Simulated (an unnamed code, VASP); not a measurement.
BaHfO3: VASP beside the unnamed code

```xyz
5
Lattice="4.1349 0.0000 0.0000 0.0000 4.1349 0.0000 0.0000 0.0000 4.1349" Properties=species:S:1:pos:R:3 pbc="T T T"
Ba    2.0674    2.0674    4.1266
Hf    0.0000    0.0000    2.0591
O     0.0000    2.0674    2.0592
O     2.0674    0.0000    2.0592
O     0.0000    0.0000    4.1266
```

Alike in both runs: task single point; functional r2SCAN; k mesh 6 × 6 × 6; no spin polarisation.

|  | VASP | unnamed code |
| --- | --- | --- |
| version | VASP 6.6.1 | unnamed code |
| potentials or method | VASP PAW PBE potentials, release 64 (Ba_sv, Hf_pv, O) | plane waves, PAW |
| plane-wave cutoff (eV) | 520 | 500 |
| occupations | gaussian, width 0.01 eV | fixed |
| valence electrons in the cell | 38 | 54 |

```tsv
	VASP	unnamed code	unnamed code less VASP
gap on the k mesh at the Fermi level (eV)	4.18	4.26	+0.088
pressure (GPa)	4.9	5.6	+0.69
```

VASP's potentials were made for PBE, not for r2SCAN. VASP's potentials hold 38 valence electrons a cell and the unnamed code's 54, so a difference there can come from the potentials and not from the codes. The unnamed code's warnings: structure snapped to symmetry.

Spin-orbit coupling is off throughout.

How long it took:

- unnamed code: 4.9 s of wall time on 2 threads of an Arm Neoverse V1, started by `dft run input.yaml --threads 2 --pin off --max-ram 3686MiB --backend cpu --events-out ev --progress --plain --runs-dir out`.

Each time is that of a single run on a shared host, so it is rough. A run may also have computed things that aren't shown. The unnamed code was a development build.
